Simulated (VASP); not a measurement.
Runs of VASP 6.6.1 on ReP. The structure is that of space group Fm-3m (No. 225), or close to it. The cells are those of the table. 

```csv
cell,cutoff (eV),gap on the mesh (eV),pressure (GPa)
"a = 3.414 Å, angles 60.0°, 2 atoms",600,none,(a)
"a = 3.442 Å, angles 60.0°, 2 atoms",520,none,1.5
"a = 3.419 Å, angles 60.0°, 2 atoms",520,none,(b)
"a = 3.461 Å, angles 60.0°, 2 atoms",600,none,-2.3
"a = 3.488 Å, angles 60.0°, 2 atoms",520,none,-7.4
```

Alike in all rows: task single point; level PBEsol; potentials or basis VASP PAW PBE potentials, release 64 (Re, P); no spin polarisation; k mesh 12 × 12 × 12; smearing gaussian 0.05 eV.

Task: Fill in the values left out.

Result: (a) 8.2; (b) 6.7.

Caveats: the PAW data sets were made with another functional, which shifts forces and pressure a little; spin-orbit coupling is left out, which moves the levels of the heavy elements; the cell stands under pressure (at least some runs); the cell stands under tension (at least some runs).

A k mesh can miss the band edges, and the runs leave out spin-orbit coupling on Re.

A gap of «none» marks levels without a gap at the run's occupations.

Timing: 5 timed runs behind this (PBEsol single point; inputs of 2 atoms) took 17 to 40 s of wall time each (median 27 s), on one MPI rank of various AMD EPYC and Intel Xeon processors. Launch command: `mpirun -np 1 vasp_std > vasp.out`. The hosts were shared with other jobs.
